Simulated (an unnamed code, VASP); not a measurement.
Hf3TiN4 in VASP and in the unnamed code

INCAR

```
  ALGO = Normal
  EDIFF = 1E-6
  EDIFFG = -0.01
  ENCUT = 600
  GGA = PE
  IBRION = 2
  ISIF = 3
  ISMEAR = 0
  LASPH = True
  LCHARG = False
  LREAL = False
  LWAVE = False
  NELM = 60
  NSW = 100
  PREC = Accurate
  SIGMA = 0.1
```

The input KPOINTS:

```
k-points
0
Gamma
  12 12 4
```

The input POSCAR:

```
Hf3TiN4
1.0
    3.1133676000      0.0000000000      0.0000000000
   -1.5566838000      2.6962554000      0.0000000000
    0.0000000000      0.0000000000     10.7451938000
Hf Ti N
3 1 4
Direct
    0.6666667000      0.3333333000      0.5000000000
    0.3333333000      0.6666667000      0.7559590000
    0.3333333000      0.6666667000      0.2440410000
    0.6666667000      0.3333333000      0.0000000000
    0.0000000000      0.0000000000      0.6274940000
    0.0000000000      0.0000000000      0.1184420000
    0.0000000000      0.0000000000      0.8815580000
    0.0000000000      0.0000000000      0.3725060000
```

Input for the unnamed code:

```yaml
crystal:
  lattice:
    - [3.1133676, 0.0, 0.0]
    - [-1.5566838, 2.6962554, 0.0]
    - [0.0, 0.0, 10.7451938]
  atoms:
    - { symbol: Hf, position: [0.6666667, 0.3333333, 0.5] }
    - { symbol: Hf, position: [0.3333333, 0.6666667, 0.755959] }
    - { symbol: Hf, position: [0.3333333, 0.6666667, 0.244041] }
    - { symbol: Ti, position: [0.6666667, 0.3333333, 0.0] }
    - { symbol: "N", position: [0.0, 0.0, 0.627494] }
    - { symbol: "N", position: [0.0, 0.0, 0.118442] }
    - { symbol: "N", position: [0.0, 0.0, 0.881558] }
    - { symbol: "N", position: [0.0, 0.0, 0.372506] }
basis:
  ecutwfc: 420
kpoints:
  mp_grid: { grid: [12, 12, 4] }
hamiltonian:
  xc: pbe
scf:
  occupations: { method: gaussian, width: 0.1 }
output:
  forces: true
  stress: true
  eigenvalues: true
relax:
  adjacent_minimum: "off"
  f_tol: 0.01
  max_steps: 80
  cell: { stress_tol: 0.05 }
```

Alike in both runs: task relaxation of cell and atoms; functional PBE; k mesh 12 × 12 × 4; occupations gaussian, width 0.1 eV; no spin polarisation.

|  | VASP | unnamed code |
| --- | --- | --- |
| version | VASP 6.6.1 | unnamed code |
| potentials or method | VASP PAW PBE potentials, release 64 (Hf_pv, Ti_sv, N) | scalar-relativistic, plane waves, PAW |
| plane-wave cutoff (eV) | 600 | 420 |
| valence electrons in the cell | 62 | 110 |

|  | VASP | unnamed code | unnamed code less VASP |
| --- | --- | --- | --- |
| gap on the k mesh at the Fermi level, each at its own relaxed structure (eV) | none | none | - |
| relaxed volume (Å³/atom) | 11.20 | 11.27 | +0.079 |
| relaxed length of the cell vector where the two differ most in proportion (Å) | 3.106 | 3.113 | +0.0073 |

A gap of «none» marks a metal or a gap that the smearing closes. VASP's potentials hold 62 valence electrons a cell and the unnamed code's 110, so a difference there can come from the potentials and not from the codes.

Neither program's run includes spin-orbit coupling.

How long it took:

- unnamed code: 26 s of wall time on 4 threads of an Arm Neoverse V1, started by `dft run input.yaml --threads 4 --pin off --max-ram 8192MiB --backend cpu --events-out ev --progress --plain --runs-dir out`.

Each time is that of a single run on a host shared with other jobs, which can slow it. The unnamed code's time covers its whole relaxation, of 2 steps. The unnamed code was a development build.
